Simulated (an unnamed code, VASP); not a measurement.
## One calculation of Ti2Si, two programs

Contents of INCAR:

```
SYSTEM = Ti2Si
PREC     = Accurate       ! precision mode
ENCUT    = 550            ! plane-wave cutoff, eV
EDIFF    = 1E-6           ! SCF threshold, eV
ISMEAR   = 0              ! smearing method
SIGMA    = 0.2            ! smearing width, eV
LREAL    = .False.        ! projectors in reciprocal space
LASPH    = .True.         ! aspherical terms in the spheres
NELM     = 300            ! most SCF steps
ALGO     = All            ! electronic algorithm
ISIF     = 2              ! what is computed and relaxed
LWAVE    = .False.        ! write WAVECAR
LCHARG   = .False.        ! write CHGCAR
GGA      = PE             ! functional
NBANDS   = 37             ! bands
GGA_COMPAT= .False.      
ISEARCH  = 1            
KPAR     = 4
```

KPOINTS

```
Automatic mesh
0
Gamma
  8 6 4
  0 0 0
```

Contents of POSCAR:

```
Ti2Si
1.0
    0.0000000000      0.0000000000      2.6446997381
    4.4077490424      0.0000000000      0.0000000000
    0.0000000000      7.6344452884      0.0000000000
Ti Si
4 2
Direct
    0.5000000000      1.0000000000      0.3333333333
    0.5000000000      0.5000000000      0.8333333333
    0.5000000000      0.5000000000      0.1666666667
    0.5000000000      1.0000000000      0.6666666667
    0.0000000000      0.0000000000      0.0000000000
    0.0000000000      0.5000000000      0.5000000000
```

Input for the unnamed code:

```yaml
crystal:
  lattice:
    - [0.0, 0.0, 2.6446997381]
    - [4.4077490424, 0.0, 0.0]
    - [0.0, 7.6344452884, 0.0]
  atoms:
    - { symbol: Ti, position: [0.5, 1.0, 0.3333333333] }
    - { symbol: Ti, position: [0.5, 0.5, 0.8333333333] }
    - { symbol: Ti, position: [0.5, 0.5, 0.1666666667] }
    - { symbol: Ti, position: [0.5, 1.0, 0.6666666667] }
    - { symbol: Si, position: [0.0, 0.0, 0.0] }
    - { symbol: Si, position: [0.0, 0.5, 0.5] }
basis:
  ecutwfc: 420
kpoints:
  mp_grid: { grid: [8, 6, 4] }
hamiltonian:
  xc: pbe
scf:
  occupations: { method: gaussian, width: 0.2 }
  lower_state_search: "off"
output:
  forces: true
  stress: true
  eigenvalues: true
```

Alike in both runs: task single point; functional PBE; k mesh 8 × 6 × 4; occupations gaussian, width 0.2 eV; no spin polarisation.

```csv
,VASP,unnamed code
version,VASP 6.6.1,unnamed code
potentials or method,"VASP PAW PBE potentials, release 64 (Ti_sv, Si)","scalar-relativistic, plane waves, PAW"
plane-wave cutoff (eV),550,420
valence electrons in the cell,56,56
```

|  | VASP | unnamed code | unnamed code less VASP |
| --- | --- | --- | --- |
| gap on the k mesh at the Fermi level (eV) | none | none | - |
| pressure (GPa) | 0.1 | 0.2 | +0.09 |
| traceless stress, the component that is largest in VASP (GPa) | 0.30 | 0.30 | 0.000 |
| rms of the force components (eV/Å) | 0.007 | 0.007 | -0.0001 |

Atom by atom the forces differ by 0.000 eV/Å (rms over components). A gap of «none» marks a metal or a gap that the smearing closes.

Cost of the runs:

- unnamed code: 7.9 s of wall time on 1 thread of an Arm Neoverse V2, started by `dft run input.yaml --threads 1 --pin off --max-ram 2048MiB --backend cpu --events-out ev --progress --plain --runs-dir out`.

Each run was timed once on a host shared with other jobs, which can slow it. A run may also have computed things that aren't shown. The unnamed code was a development build. These times show the scale of the cost.
